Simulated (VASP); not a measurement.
Write the native input for VASP 6.6.1 that does the following.

| Property | Result |
| --- | --- |
| Task | single point |
| Functional | LDA |
| Potentials or basis | VASP PAW LDA potentials, release 64 (Ti_sv, H) |
| Cutoff | 520 eV |
| k mesh | 8 × 8 × 5 |
| Occupations | fermi-dirac, width 0.05 eV |
| Spin | no spin polarisation |
| Dipole correction | no |
| Further INCAR settings | ALGO = Normal; EDIFF = 1e-06; NBANDS = 21 |

The structure of TiH lies in POSCAR:

```
TiH
1.0
    2.9474928546      0.0000000000      0.0000000000
    0.0000000000      2.9474928546      0.0000000000
    0.0000000000      0.0000000000      4.5681404800
Ti H
2 2
Direct
    0.5125000000      0.0000000000      0.5062500000
    0.0000000000      0.5000000000      0.0000000000
   -0.0125000000      0.0000000000      0.2437500000
    0.0000000000      0.0000000000      0.7500000000
```

This cell differs from its parent crystal: shortest bond scaled by 1.05.

These files were run (other wordings do the same):

INCAR

```
SYSTEM = TiH
  PREC = Accurate
  ENCUT = 520
  EDIFF = 1E-6
  ISMEAR = -1
  SIGMA = 0.05
  LREAL = .False.
  LASPH = .True.
  NELM = 80
  ALGO = Normal
  ISIF = 2
  LWAVE = .False.
  LCHARG = .False.
  GGA = CA
  NBANDS = 21
```

KPOINTS

```
regular mesh
0
Gamma
  8 8 5
  0 0 0
```

Potentials or basis: VASP PAW LDA potentials, release 64 (Ti_sv, H).

The run is started by

```bash
$ cat potpaw_LDA.64/Ti_sv/POTCAR potpaw_LDA.64/H/POTCAR > POTCAR
$ mpirun -np 1 vasp_std > vasp.out
```

Results of the run:

- Pressure: -6.4 GPa
- Largest force: 0.604 eV/Å
- Band gap on the k mesh: zero (band 13 reaches 7.59 eV, above the bottom of band 14 at 7.19 eV)

Caveat: the cell differs from its parent crystal (shortest bond scaled by 1.05).

Wall time 26 s on 1 thread of Intel(R) Xeon(R) 6975P-C (Granite Rapids), with other jobs on the host, peak memory 0.19 GiB.
